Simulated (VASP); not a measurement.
Co, 2 atoms in the cell. The structure is hexagonal, space group P6_3/mmc (No. 194). Conventional cell: a = 2.427 Å, b = 2.427 Å, c = 3.918 Å, α = 90.00°, β = 90.00°, γ = 120.00°. Within 3.2 Å of Co (site symmetry -6m2) lie 12 Co at 2.41 to 2.43 Å. 

- Program: VASP 6.6.1
- Task: single point
- Functional: LDA
- Potentials or basis: VASP PAW LDA potentials, release 64 (Co_sv)
- Cutoff: 690 eV
- k mesh: 12 × 12 × 7
- Occupations: fermi-dirac, width 0.1 eV
- Spin: collinear spin, ferromagnetic start
- Starting moments: [2.5, 2.5] μB
- Dipole correction: no
- Further INCAR settings: ALGO = Normal; EDIFF = 1e-06; NBANDS = 28

Potentials or basis: VASP PAW LDA potentials, release 64 (Co_sv).

Launch:

```sh
$ cat potpaw_LDA.64/Co_sv/POTCAR > POTCAR
$ mpirun -np 1 vasp_std > vasp.out
```

Hardware: 1 thread of Intel(R) Xeon(R) 6975P-C (Granite Rapids), on a shared host.

Q: How long does it take, and how much memory?

A: Wall time 45 s on 1 thread of Intel(R) Xeon(R) 6975P-C (Granite Rapids), on a shared host, peak memory 0.2 GiB. Counts: scf iterations 13, k points 76.
